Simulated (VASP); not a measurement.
# NbB5 (P-62m) in VASP: relaxation of cell and atoms with PBE

Aim: the relaxation of cell and atoms of NbB5 with PBE.

Everything below comes from runs of VASP 6.6.1. Logs are shortened: lines on timing, memory, paths and dates and some standing lists are left out, and cuts for length are marked.

## (1) The cell of the first run

The structure is hexagonal, space group P-62m (No. 189). The conventional cell has a = 4.294 Å, b = 4.294 Å, c = 3.575 Å, α = 90.00°, β = 90.00°, γ = 120.00°. Nb (site symmetry -62m) has 18 B at 2.48 to 3.01 Å within 3.3 Å. Within 3.1 Å of B (site symmetry m2m) lie 8 B at 2.19 to 2.20 Å and 4 Nb at 2.59 to 3.01 Å. B (site symmetry -6) has 9 B at 2.19 to 2.48 Å and 3 Nb at 2.48 Å within 2.9 Å.

## (2) Relaxation of cell and atoms, PBE

INCAR

```
PREC = Accurate
ENCUT = 500
EDIFF = 1E-7
ISMEAR = 0
SIGMA = 0.1
LREAL = False
LASPH = True
NELM = 120
ALGO = Normal
ISIF = 3
LWAVE = False
LCHARG = False
GGA = PE
IBRION = 2
NSW = 90
EDIFFG = -0.04
GGA_COMPAT = False
NELMIN = 4
```

KPOINTS

```
regular mesh
0
Gamma
  6 6 6
```

POSCAR

```
NbB5
1.0
    4.2935295700      0.0000000000      0.0000000000
   -2.1467647900      3.7183056800      0.0000000000
    0.0000000000      0.0000000000      3.5753154400
Nb B
1 5
Direct
    0.0000000000      0.0000000000      0.0000000000
    0.4356649800      0.0000000000      0.5000000000
    0.6666666700      0.3333333300      0.0000000000
    0.3333333300      0.6666666700      0.0000000000
    0.5643350200      0.5643350200      0.5000000000
    0.0000000000      0.4356649800      0.5000000000
```

Potentials or basis: VASP PAW PBE potentials, release 64 (Nb_sv, B).

On the command line:

```
$ cat potpaw_PBE.64/Nb_sv/POTCAR potpaw_PBE.64/B/POTCAR > POTCAR
$ mpirun -np 1 vasp_std > vasp.out
```

OUTCAR:

```text
PREC = Accurate
   ENCUT = 500
   EDIFF = 1E-7
   ISMEAR = 0
   LREAL = False
   LASPH = True
   NELM = 120
   ISIF = 3
   GGA = PE
   IBRION = 2
   NSW = 90
   EDIFFG = -0.04
   NELMIN = 4

 ion  position               nearest neighbor table
   1  0.000  0.000  0.000-   3 2.48   4 2.48   3 2.48   4 2.48   3 2.48   4 2.48   5 2.59   5 2.59
                             2 2.59   2 2.59   6 2.59   6 2.59
   2  0.436  0.000  0.500-   1 2.59   1 2.59
   3  0.667  0.333  0.000-   1 2.48   1 2.48   1 2.48
   4  0.333  0.667  0.000-   1 2.48   1 2.48   1 2.48
   5  0.564  0.564  0.500-   1 2.59   1 2.59
   6  0.000  0.436  0.500-   1 2.59   1 2.59

  LATTYP: Found a hexagonal cell.
 ALAT       =     4.2935295700
 C/A-ratio  =     0.8327217460

  Lattice vectors:

 A1 = (   4.2935295700,   0.0000000000,   0.0000000000)
 A2 = (  -2.1467647900,   3.7183056800,   0.0000000000)
 A3 = (   0.0000000000,   0.0000000000,   3.5753154400)

Analysis of symmetry for initial positions (statically):
=====================================================================
 Subroutine PRICEL returns:
 Original cell was already a primitive cell.

 Routine SETGRP: Setting up the symmetry group for a
 hexagonal supercell.

 Subroutine GETGRP returns: Found 12 space group operations
 (whereof 12 operations were pure point group operations)
 out of a pool of 24 trial point group operations.

The static configuration has the point symmetry D_3h.

Analysis of symmetry for dynamics (positions and initial velocities):
=====================================================================
 Subroutine PRICEL returns:
 Original cell was already a primitive cell.

 Routine SETGRP: Setting up the symmetry group for a
 hexagonal supercell.

 Subroutine GETGRP returns: Found 12 space group operations
 (whereof 12 operations were pure point group operations)
 out of a pool of 24 trial point group operations.

The dynamic configuration has the point symmetry D_3h.

 Subroutine INISYM returns: Found 12 space group operations
 (whereof 12 operations are pure point group operations),
 and found     1 'primitive' translations

----------------------------------------------------------------------------------------

                                     Primitive cell

  volume of cell :      57.0787

  direct lattice vectors                    reciprocal lattice vectors
     4.293529570  0.000000000  0.000000000     0.232908609  0.134469848  0.000000000
    -2.146764790  3.718305680  0.000000000     0.000000000  0.268939696  0.000000000
     0.000000000  0.000000000  3.575315440     0.000000000  0.000000000  0.279695601

  length of vectors
     4.293529570  4.293529573  3.575315440     0.268939696  0.268939696  0.279695601

  position of ions in fractional coordinates (direct lattice)
     0.000000000  0.000000000  0.000000000
     0.435664980  0.000000000  0.500000000
     0.666666670  0.333333330  0.000000000
     0.333333330  0.666666670  0.000000000
     0.564335020  0.564335020  0.500000000
     0.000000000  0.435664980  0.500000000

  ion indices of the primitive-cell ions
   primitive index   ion index
                 1           1
                 2           2
                 3           3
                 4           4
                 5           5
                 6           6

----------------------------------------------------------------------------------------

 KPOINTS: regular mesh

Automatic generation of k-mesh.
 Grid dimensions read from file:
 generate k-points for:    6    6    6

 Generating k-lattice:

  Cartesian coordinates                     Fractional coordinates (reciprocal lattice)
     0.038818102  0.022411641  0.000000000     0.166666667  0.000000000  0.000000000
     0.000000000  0.044823283  0.000000000     0.000000000  0.166666667  0.000000000
     0.000000000  0.000000000  0.046615933     0.000000000  0.000000000  0.166666667

  Length of vectors
     0.044823283  0.044823283  0.046615933

  Shift w.r.t. Gamma in fractional coordinates (k-lattice)
     0.000000000  0.000000000  0.000000000

 Subroutine IBZKPT returns following result:
 ===========================================

 Found     28 irreducible k-points:

 Following reciprocal coordinates:
            Coordinates               Weight
  0.000000  0.000000  0.000000      1.000000
  0.166667 -0.000000  0.000000      6.000000
  0.333333 -0.000000  0.000000      6.000000
  0.500000  0.000000  0.000000      3.000000
  0.166667  0.166667  0.000000      6.000000
  0.333333  0.166667  0.000000     12.000000
[... 16 lines left out ...]
  0.166667 -0.000000  0.500000      6.000000
  0.333333 -0.000000  0.500000      6.000000
 [... further k-points ...]
   k-points           NKPTS =     28   k-points in BZ     NKDIM =     28   number of bands    NBANDS=     18
   number of dos      NEDOS =    301   number of ions     NIONS =      6
   total plane-waves  NPLWV =  28672
   dimension x,y,z NGX =    32 NGY =   32 NGZ =   28
   dimension x,y,z NGXF=    64 NGYF=   64 NGZF=   56
   ions per type =               1   5
   NGX,Y,Z   is equivalent  to a cutoff of  12.39, 12.39, 13.02 a.u.
   NGXF,Y,Z  is equivalent  to a cutoff of  24.78, 24.78, 26.04 a.u.
 SYSTEM =  unknown system
   PREC   = accura    normal or accurate (medium, high low for compatibility)
   ISTART =      0    job   : 0-new  1-cont  2-samecut
   ICHARG =      2    charge: 1-file 2-atom 10-const
   ISPIN  =      1    spin polarized calculation?
   LNONCOLLINEAR =      F non collinear calculations
   LSORBIT =      F    spin-orbit coupling
   LASPH  =      T    aspherical Exc in radial PAW
   ENCUT  =  500.0 eV  36.75 Ry    6.06 a.u.   7.83  7.83  6.52*2*pi/ulx,y,z
   NELM   =    120;   NELMIN=  4; NELMDL= -5     # of ELM steps
   EDIFF  = 0.1E-06   stopping-criterion for ELM
   LREAL  =      F    real-space projection
   EDIFFG = -.4E-01   stopping-criterion for IOM
   NSW    =     90    number of steps for IOM
   IBRION =      2    ionic relax: 0-MD 1-quasi-New 2-CG
   NFREE  =      1    steps in history (QN), initial steepest desc. (CG)
   ISIF   =      3    stress and relaxation
   ISYM   =      2    0-nonsym 1-usesym 2-fastsym
   POTIM  = 0.5000    time-step for ionic-motion
   TEBEG  =    0.0;   TEEND  =   0.0 temperature during run
   PSTRESS=    0.0 pullay stress
   NELECT =      28.0000    total number of electrons
   NUPDOWN=      -1.0000    fix difference up-down
   EMIN   =  10.00;   EMAX   =-10.00  energy-range for DOS
   EFERMI =   0.00;   METHOD = LEGACY
   ISMEAR =     0;   SIGMA  =   0.10  broadening in eV -4-tet -1-fermi 0-gaus
   EFERMI_NEDOS =   21; number of points for ismear=-14 and -15
   IALGO  =     38    algorithm
   IMIX   =      4    mixing-type and parameters
     AMIX     =   0.40;   BMIX     =  1.00
     AMIX_MAG =   1.60;   BMIX_MAG =  1.00
  volume/ion in A,a.u.               =       9.51        64.20
  Fermi-wavevector in a.u.,A,eV,Ry     =   1.291129  2.439879 22.681093  1.667013
  Thomas-Fermi vector in A             =   2.422918
   LORBIT       =      0    0 simple, 1 ext, 2 COOP (PROOUT), +10 PAW based schemes
   GGA     = PE    functional components
   LHFCALC =     F    Hartree Fock is set to
   AEXX    =    0.0000 exact exchange contribution
   IVDW    =     0    specifies the selected vdW correction
   LEPSILON=     F    determine dielectric tensor
   LRPA    =     F    only Hartree local field effects (RPA)
 conjugate gradient relaxation of ions
 non-spin polarized calculation
 Gauss-broadening in eV      SIGMA  =   0.10
  energy-cutoff  :      500.00
  volume of cell :       57.08
 maximum number of plane-waves:      1478
 NGX is ok and might be reduce to    32
   NGX = 15   NGY = 15   NGZ = 13

--------------------------------------- Ionic step        1  -------------------------------------------

 number of electron      27.9999999 magnetization

 Free energy of the ion-electron system (eV)
  ---------------------------------------------------
  ext. energy  EPLUGINS =         0.00000000
  ---------------------------------------------------
  free energy    TOTEN  =       -37.69125721 eV

  energy without entropy =      -37.67987220  energy(sigma->0) =      -37.68556471

 E-fermi :   8.5282     XC(G=0): -12.0491

 val. band max:        8.4842942939   @ k =   0.3333   0.3333   0.1667
 cond. band min:       8.5477097700   @ k =   0.5000   0.0000   0.1667
 fundamental gap:      0.0634154762
 Fermi energy:         8.5281604911

 k-point     1 :       0.0000    0.0000    0.0000
  band No.  band energies     occupation
      1     -46.5975      2.00000
      2     -22.6999      2.00000
      3     -22.6760      2.00000
      4     -22.6760      2.00000
      5      -5.5749      2.00000
      6       1.0661      2.00000
[... 481 lines left out ...]
      5      -2.8365      2.00000
      6      -1.6619      2.00000
[... 10 lines left out ...]
     17      10.4736      0.00000
     18      10.4929      0.00000

 [... further k-points ...]

------------------------ aborting loop because EDIFF is reached ----------------------------------------

  FORCE on cell =-STRESS in cart. coord.  units (eV):
  Direction    XX          YY          ZZ          XY          YZ          ZX
  --------------------------------------------------------------------------------------
  -------------------------------------------------------------------------------------
  Total       -8.5482868     -8.5482868    -19.8750670      0.0000000     -0.0000000      0.0000000
  in kB     -239.9472378   -239.9472379   -557.8857538      0.0000003     -0.0000000      0.0000000
  external PRESSURE =    -345.9267432 kB  Pullay stress =       0.0000000 kB
[... 101 lines left out ...]
  FREE ENERGIE OF THE ION-ELECTRON SYSTEM (eV)
  ---------------------------------------------------
  free  energy   TOTEN  =       -39.8438201546 eV

  energy  without entropy=      -39.8395183352  energy(sigma->0) =      -39.84166924

[... ionic steps 4 to 11 ...]

--------------------------------------- Ionic step       12  -------------------------------------------

 number of electron      27.9999998 magnetization

------------------------ aborting loop because EDIFF is reached ----------------------------------------
[... 75 lines left out ...]
--------------------------------------- Ionic step       14  -------------------------------------------

 number of electron      27.9999998 magnetization

 Free energy of the ion-electron system (eV)
  ---------------------------------------------------
  ext. energy  EPLUGINS =         0.00000000
  ---------------------------------------------------
  free energy    TOTEN  =       -40.57048130 eV

  energy without entropy =      -40.56415419  energy(sigma->0) =      -40.56731775

 E-fermi :  11.9074     XC(G=0): -13.0718

 val. band max:       11.8588449588   @ k =   0.1667   0.1667   0.5000
 cond. band min:      11.9625919509   @ k =   0.3333  -0.0000   0.5000
 fundamental gap:      0.1037469920
 Fermi energy:        11.9073719506

 k-point     1 :       0.0000    0.0000    0.0000
  band No.  band energies     occupation
      1     -43.7449      2.00000
      2     -19.9872      2.00000
      3     -19.9872      2.00000
      4     -19.4857      2.00000
      5      -5.0254      2.00000
      6       1.1536      2.00000
[... 481 lines left out ...]
      5      -1.5089      2.00000
      6      -0.1917      2.00000
[... 10 lines left out ...]
     17      13.3362      0.00000
     18      15.7503      0.00000

 [... further k-points ...]

------------------------ aborting loop because EDIFF is reached ----------------------------------------

  FORCE on cell =-STRESS in cart. coord.  units (eV):
  Direction    XX          YY          ZZ          XY          YZ          ZX
  --------------------------------------------------------------------------------------
  -------------------------------------------------------------------------------------
  Total        0.0098835      0.0098835      0.0029494     -0.0000000     -0.0000000      0.0000000
  in kB        0.3489562      0.3489562      0.1041359     -0.0000000     -0.0000000      0.0000000
  external PRESSURE =       0.2673494 kB  Pullay stress =       0.0000000 kB
[... 21 lines left out ...]
  FREE ENERGIE OF THE ION-ELECTRON SYSTEM (eV)
  ---------------------------------------------------
  free  energy   TOTEN  =       -40.5704813013 eV

  energy  without entropy=      -40.5641541892  energy(sigma->0) =      -40.56731775

 reached required accuracy - stopping structural energy minimisation
```

It took 9.3 min on 1 thread of Intel Xeon (Emerald Rapids), shared host; peak memory 0.19 GiB.

Results:

* Free energy: -40.5705 eV
* Relaxed volume: 7.56 Å³/atom
* Relaxed cell: a = 4.221 Å, b = 4.221 Å, c = 2.942 Å, α = 90.00°, β = 90.00°, γ = 120.00°
* Space group after relaxing (to 0.1 Å): P6/mmm (No. 191)
* Energy gained by relaxing: 479.9 meV/atom
* Ionic steps: 14
* Pressure after relaxing: 0.0 GPa
* Band gap on the k mesh: zero (bands 14 and 15 overlap by 1.29 eV)

Step by step:
| step | energy change (eV) | largest force (eV/Å) | pressure (GPa) | volume (Å³) |
| --- | --- | --- | --- | --- |
| 1 | 0.0000 | 0.4969 | -34.59 | 57.08 |
| 2 | -2.0040 | 1.0749 | 31.70 | 41.59 |
| 3 | -2.1526 | 0.9293 | 10.96 | 44.18 |
| 4 | -2.5198 | 0.5133 | 20.12 | 43.12 |
| 5 | -2.6433 | 0.6071 | 15.96 | 43.50 |
| 6 | -2.7337 | 0.2350 | -9.84 | 47.68 |
| 7 | -2.7814 | 0.3552 | -1.23 | 46.06 |
| 8 | -2.7984 | 0.3137 | -1.03 | 45.95 |
| 9 | -2.8363 | 0.2174 | -0.19 | 45.60 |
| 10 | -2.8644 | 0.0634 | 2.73 | 44.91 |
| 11 | -2.8758 | 0.0281 | 1.00 | 45.19 |
| 12 | -2.8790 | 0.0013 | -0.49 | 45.46 |
| 13 | -2.8790 | 0.0024 | -0.43 | 45.45 |
| 14 | -2.8792 | 0.0017 | 0.03 | 45.38 |

Final structure:
```
Nb B
1.0
     4.22058    0.00000    0.00000
    -2.11029    3.65513    0.00000
     0.00000    0.00000    2.94154
Nb B
1 5
Direct
  0.00000 0.00000 0.00000
  0.49971 0.00000 0.50000
  0.66667 0.33333 0.00000
  0.33333 0.66667 0.00000
  0.50029 0.50029 0.50000
  0.00000 0.49971 0.50000
```

Caveat: the volume moved by over 15 % at a fixed basis, so the end points are rough.

The gap in the log of VASP goes by the Fermi energy; the results here count the filled bands.